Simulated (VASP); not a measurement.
Wanted: the native input for a VASP 6.6.1 run.

* Task: single point
* Functional: PBEsol
* Potentials or basis: VASP PAW PBE potentials, release 64 (Pb_d, F)
* Cutoff: 520 eV
* k mesh: 2 × 2 × 2
* Occupations: fermi-dirac, width 0.069 eV
* Spin: no spin polarisation
* Dipole correction: no
* Further INCAR settings: LREAL = Auto; ALGO = Normal; EDIFF = 1e-06; NBANDS = 130

The structure of PbF2 lies in POSCAR:

```
PbF2
1.0
    0.0000000000      5.9208777827      5.9208777827
    5.9208777827      0.0000000000      5.9208777827
    5.9208777827      5.9208777827      0.0000000000
Pb F
8 16
Direct
    0.0097754931      0.0087514895     -0.0163278999
    0.0043117762     -0.0116900741      0.4986572276
   -0.0164639440      0.5124047669     -0.0061136205
   -0.0272128569      0.5024199298      0.5067132121
    0.5075016932      0.0007955746     -0.0042251337
    0.4684784253      0.0265552686      0.5073659025
    0.5378709233      0.4896773935      0.0034707692
    0.5027341569      0.4966022958      0.5000227346
    0.1468486653      0.1020247372      0.1201436723
    0.3946469739      0.3877890381      0.3763704609
    0.1095077493      0.0884767461      0.6491446270
    0.4160202406      0.3408067307      0.8940076445
    0.1204747887      0.5897447352      0.1421847454
    0.3773086664      0.8968956454      0.3663810637
    0.1078651719      0.6010869723      0.6457443711
    0.3919452630      0.8553780682      0.8679061093
    0.6392760734      0.1268473236      0.1394821056
    0.8913503527      0.3463926423      0.3615236758
    0.6386098715      0.1560018690      0.6137873696
    0.8670171364      0.3477772343      0.8548290787
    0.6457957148      0.5753058288      0.1537092190
    0.8778928042      0.8443327465      0.4010069262
    0.6495671151      0.6149690356      0.6126023257
    0.8677004810      0.8478817980      0.9150029267
```

The input as run:

INCAR

```
SYSTEM = PbF2
PREC = Accurate ; ENCUT = 520
EDIFF = 1E-6 ; ISMEAR = -1
SIGMA = 0.069 ; LREAL = Auto
LASPH = .TRUE. ; NELM = 100
ALGO = Normal ; ISIF = 2
LWAVE = .FALSE. ; LCHARG = .FALSE.
GGA = PS ; NBANDS = 130
```

KPOINTS

```
Automatic mesh
0
G
  2 2 2
  0 0 0
```

Potentials or basis: VASP PAW PBE potentials, release 64 (Pb_d, F).

Launch:

```sh
$ cat potpaw_PBE.64/Pb_d/POTCAR potpaw_PBE.64/F/POTCAR > POTCAR
$ mpirun -np 1 vasp_std > vasp.out
```

Results of the run:

| Item | Value |
| --- | --- |
| Pressure | 1.5 GPa |
| Largest force | 1.952 eV/Å |
| Band gap on the k mesh | 3.83 eV |

Caveat: the k points lie up to 0.46 Å⁻¹ apart; the structure was generated, so it needn't be the stable form of PbF2; the PAW data sets were made with another functional, which shifts forces and pressure a little; spin-orbit coupling is left out, which moves the levels of the heavy elements.

Wall time 21 min on 1 thread of AMD EPYC 7R43 64-Core Processor (Zen 3), with other jobs on the host, peak memory 0.65 GiB.
